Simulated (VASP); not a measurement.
Runs of VASP 6.6.1 on VN2. The structure is that of space group I4/mcm (No. 140), or close to it. The cells are those of the table. 

```tsv
task	cell	cutoff (eV)	gap on the mesh (eV)	pressure (GPa)	largest force (eV/Å)
single point	a = 3.722 Å, angles 113.3, 113.3, 102.1°, 6 atoms	520	none	59.9	0.08
single point	a = 3.964 Å, angles 113.7, 113.7, 101.4°, 6 atoms	520	none	(b)	0.09
single point	a = 3.887 Å, angles 113.5, 113.5, 101.6°, 6 atoms	520	none	0.8	0.09
single point	a = 3.806 Å, angles 113.4, 113.4, 101.9°, 6 atoms	520	none	25.5	0.08
relaxation of shape and atoms at fixed volume	relaxed from a = 4.013 Å, angles 113.7, 113.7, 101.4°, 6 atoms	600	none	-25.8	-
single point	a = 3.765 Å, angles 113.3, 113.3, 102.0°, 6 atoms	520	none	41.3	0.08
single point	a = 3.847 Å, angles 113.4, 113.4, 101.8°, 6 atoms	520	none	12.2	0.08
single point	a = 3.926 Å, angles 113.6, 113.6, 101.5°, 6 atoms	520	none	(a)	0.09
```

Alike in all rows: level PBEsol; potentials or basis VASP PAW PBE potentials, release 64 (V_sv, N); no spin polarisation; k mesh 12 × 12 × 12; smearing gaussian 0.1 eV.

Q: Estimate the missing entries.

A: (a) -8.7; (b) -16.7.

Caveats: the PAW data sets were made with another functional, which shifts forces and pressure a little; the run has no spin polarisation.

A gap of «none» marks levels without a gap at the run's occupations.

Wall time of the runs with 6 atoms in the input: PBEsol single point (7 runs), 2.1 to 3 min each on one MPI rank of Intel Xeon Platinum 8488C (Sapphire Rapids); PBEsol cell relaxation, 5.6 min on one MPI rank of AMD EPYC 9R45 (Zen 5). Launch command: `mpirun -np 1 vasp_std > vasp.out`. This isn't a like-for-like benchmark. The hosts were shared with other jobs.
